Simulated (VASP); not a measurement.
# Al3Cl (Fm-3m) in VASP: notebook, part 2 of 2

VASP 6.6.1.

## Step 3: Relaxation of cell and atoms, PBE

INCAR

```
SYSTEM = Al3Cl
PREC = Accurate
ENCUT = 500
EDIFF = 1E-7
ISMEAR = 0
SIGMA = 0.2
LREAL = .FALSE.
LASPH = .TRUE.
NELM = 120
ALGO = Normal
ISIF = 3
LWAVE = .FALSE.
LCHARG = .FALSE.
GGA = PE
IBRION = 2
NSW = 36
EDIFFG = -0.08
GGA_COMPAT = .FALSE.
NELMIN = 4
```

KPOINTS

```
regular mesh
0
G
  3 3 3
  0 0 0
```

POSCAR

```
Al3Cl
1.0
    0.0000000000      4.3883950800      4.3883950800
    4.3883950800      0.0000000000      4.3883950800
    4.3883950800      4.3883950800      0.0000000000
Al Cl
6 2
Direct
    0.2187466900      0.7812533100      0.7812533100
    0.7812533100      0.2187466900      0.2187466900
    0.7812533100      0.2187466900      0.7812533100
    0.2187466900      0.7812533100      0.2187466900
    0.7812533100      0.7812533100      0.2187466900
    0.2187466900      0.2187466900      0.7812533100
    0.2500000000      0.2500000000      0.2500000000
    0.7500000000      0.7500000000      0.7500000000
```

Potentials or basis: VASP PAW PBE potentials, release 64 (Al, Cl).

On the command line:

```bash
$ cat potpaw_PBE.64/Al/POTCAR potpaw_PBE.64/Cl/POTCAR > POTCAR
$ mpirun -np 1 vasp_std > vasp.out
```

OUTCAR:

```text
SYSTEM = Al3Cl
   PREC = Accurate
   ENCUT = 500
   EDIFF = 1E-7
   ISMEAR = 0
   LREAL = .FALSE.
   LASPH = .TRUE.
   NELM = 120
   ISIF = 3
   GGA = PE
   IBRION = 2
   NSW = 36
   EDIFFG = -0.08
   NELMIN = 4

 ion  position               nearest neighbor table
   1  0.219  0.781  0.781-   3 2.72   4 2.72   5 2.72   6 2.72
   2  0.781  0.219  0.219-   3 2.72   4 2.72   5 2.72   6 2.72
   3  0.781  0.219  0.781-   1 2.72   2 2.72   5 2.72   6 2.72
   4  0.219  0.781  0.219-   1 2.72   2 2.72   5 2.72   6 2.72
   5  0.781  0.781  0.219-   1 2.72   2 2.72   3 2.72   4 2.72
   6  0.219  0.219  0.781-   1 2.72   2 2.72   3 2.72   4 2.72
   7  0.250  0.250  0.250-
   8  0.750  0.750  0.750-

  LATTYP: Found a face centered cubic cell.
 ALAT       =     8.7767901600

  Lattice vectors:

 A1 = (   0.0000000000,   4.3883950800,   4.3883950800)
 A2 = (   4.3883950800,   0.0000000000,   4.3883950800)
 A3 = (   4.3883950800,   4.3883950800,   0.0000000000)

[... 257 lines left out ...]
 fundamental gap:      0.1466542931
 Fermi energy:         4.8068145824

 k-point     1 :       0.0000    0.0000    0.0000
  band No.  band energies     occupation
      1     -11.3728      2.00000
      2     -11.1881      2.00000
      3      -2.8519      2.00000
      4      -0.7495      2.00000
      5      -0.7495      2.00000
      6      -0.7495      2.00000
[... 210 lines left out ...]
--------------------------------------- Ionic step        6  -------------------------------------------

 number of electron      32.0000000 magnetization

 Free energy of the ion-electron system (eV)
  ---------------------------------------------------
  ext. energy  EPLUGINS =         0.00000000
  ---------------------------------------------------
  free energy    TOTEN  =       -24.01185130 eV

  energy without entropy =      -23.91930333  energy(sigma->0) =      -23.96557731

 E-fermi :   6.0334     XC(G=0):  -9.5185

 val. band max:        5.8935670200   @ k =  -0.3333   0.3333   0.0000
 cond. band min:       6.1887385835   @ k =  -0.3333   0.3333   0.0000
 fundamental gap:      0.2951715634
 Fermi energy:         6.0333647885

 k-point     1 :       0.0000    0.0000    0.0000
  band No.  band energies     occupation
      1     -10.7681      2.00000
      2     -10.4780      2.00000
      3      -1.7265      2.00000
      4      -0.2850      2.00000
      5      -0.2850      2.00000
      6      -0.2850      2.00000
[... 120 lines left out ...]
  FREE ENERGIE OF THE ION-ELECTRON SYSTEM (eV)
  ---------------------------------------------------
  free  energy   TOTEN  =       -24.0118512990 eV

  energy  without entropy=      -23.9193033294  energy(sigma->0) =      -23.96557731

 reached required accuracy - stopping structural energy minimisation
```

OSZICAR:

```text
N       E                     dE             d eps       ncg     rms          rms(c)
DAV:   1     0.117939014534E+03    0.11794E+03   -0.12157E+04   168   0.122E+03
DAV:   2    -0.793048505078E+01   -0.12587E+03   -0.11901E+03   230   0.175E+02
DAV:   3    -0.234083106668E+02   -0.15478E+02   -0.14881E+02   224   0.591E+01
[... 77 lines left out ...]
DAV:   6    -0.240118501892E+02   -0.21509E-05   -0.18193E-05   178   0.212E-02    0.452E-03
DAV:   7    -0.240118508484E+02   -0.65922E-06   -0.85530E-07   176   0.497E-03    0.237E-03
DAV:   8    -0.240118511757E+02   -0.32733E-06   -0.26816E-08    84   0.109E-03    0.103E-03
DAV:   9    -0.240118513098E+02   -0.13407E-06   -0.98979E-09    84   0.591E-04    0.382E-04
DAV:  10    -0.240118512990E+02    0.10802E-07   -0.17954E-09    84   0.297E-04
   6 F= -.24011851E+02 E0= -.23965577E+02  d E =-.446573E+00
```

Wall time 3 min (1 thread of Intel Xeon 8481C, shared host); peak memory 0.32 GiB.

What came out:

```yaml
Free_energy: -24.0119 eV
Relaxed_volume: 20.32 Å³/atom
Relaxed_cell: a = 6.126 Å, b = 6.126 Å, c = 6.126 Å, α = 60.00°, β = 60.00°, γ = 60.00°
Space_group_after_relaxing_to_0.1_Å: Pm-3m (No. 221)
Energy_gained_by_relaxing: 123.1 meV/atom
Ionic_steps: 6
Pressure_after_relaxing: 0.5 GPa
Largest_force_after_relaxing: 0.066 eV/Å
Band_gap_on_the_k_mesh: zero (bands 16 and 17 overlap by 0.63 eV)
```

Forces on the atoms (eV/Å):
```
Al  -0.066  0.000  0.000
Al   0.066  0.000  0.000
Al   0.000 -0.066  0.000
Al   0.000  0.066  0.000
Al   0.000  0.000 -0.066
Al   0.000  0.000  0.066
Cl   0.000  0.000  0.000
Cl   0.000  0.000  0.000
```

The path:
```csv
step,energy change (eV),largest force (eV/Å),pressure (GPa),volume (Å³)
1,0.0000,1.3823,2.81,169.02
2,-0.4537,0.7181,-0.96,178.24
3,-0.5381,0.4231,-2.83,185.62
4,-0.7868,0.3398,-2.04,177.11
5,-0.9842,0.0864,0.28,163.44
6,-0.9847,0.0661,0.49,162.56
```

Final structure:
```xyz
8
Lattice="0.0000 4.3317 4.3317 4.3317 0.0000 4.3317 4.3317 4.3317 0.0000" Properties=species:S:1:pos:R:3 pbc="T T T"
Al    6.5149    4.3317    4.3317
Al    2.1485    4.3317    4.3317
Al    4.3317    6.5149    4.3317
Al    4.3317    2.1485    4.3317
Al    4.3317    4.3317    6.5149
Al    4.3317    4.3317    2.1485
Cl    2.1658    2.1658    2.1658
Cl    6.4975    6.4975    6.4975
```

Levels at points of the mesh, in eV from the Fermi level:
| k point | band 12 | band 13 | band 14 | band 15 | band 16 | band 17 | band 18 | band 19 |
| --- | --- | --- | --- | --- | --- | --- | --- | --- |
| (0.00, 0.00, 0.00) | -4.11 | -3.75 | -1.60 | -1.60 | 0.35 | 0.35 | 0.35 | 1.59 |

Caveat: the k points lie up to 0.42 Å⁻¹ apart in the final cell, too coarse for converged energies and pressures of a metal; the relaxation stopped at a loose force limit of 0.08 eV/Å, so its end isn't a converged minimum.

The gap in the log of VASP goes by the Fermi energy; the results here count the filled bands.